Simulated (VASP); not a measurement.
Runs of VASP 6.6.1 on NaF. The structure is that of space group Fm-3m (No. 225), or close to it. The cells are those of the table. 

```tsv
level	cell	k mesh	cutoff (eV)	smearing	tolerance level	purpose	K density	dipole correction	grid for exact exchange (PRECFOCK)	gap on the mesh (eV)	pressure (GPa)
PBE	a = 3.281 Å, angles 60.0°, 2 atoms	30 × 30 × 30	640	tetrahedron 0.03 eV	standard	density of states	8 × 8 × 8	-	-	6.28	-
PBE	a = 3.281 Å, angles 60.0°, 2 atoms	14 × 14 × 14	460	tetrahedron 0.03 eV	standard	density of states	8 × 8 × 8	-	-	6.28	-
HSE06	a = 3.324 Å, angles 60.0°, 2 atoms	6 × 6 × 6	520	fermi-dirac 0.05 eV	-	-	-	no	Normal	8.20	-1.8
HSE06	a = 3.303 Å, angles 60.0°, 2 atoms	6 × 6 × 6	520	fermi-dirac 0.05 eV	-	-	-	no	Normal	(a)	-0.9
```

Alike in all rows: task single point; potentials or basis VASP PAW PBE potentials, release 64 (Na_pv, F); no spin polarisation.

Question: Estimate the missing entries.

Answer: (a) 8.31.

Caveats: the PAW data sets were made with another functional, which shifts forces and pressure a little (at least some runs); the cutoff is under 1.25 times the usual one of these potentials, so pressure, stress and relaxed cells hold a basis-set (Pulay) error (at least some runs).

A k mesh can miss the band edges.

Time and hardware: 4 timed runs behind this (inputs of 2 atoms) took 12 s to 13 min of wall time each, on one MPI rank of AMD EPYC 7R13 (Zen 3) or Intel Xeon 6975P-C (Granite Rapids). Launch command: `mpirun -np 1 vasp_std > vasp.out`. The hosts were shared with other jobs.
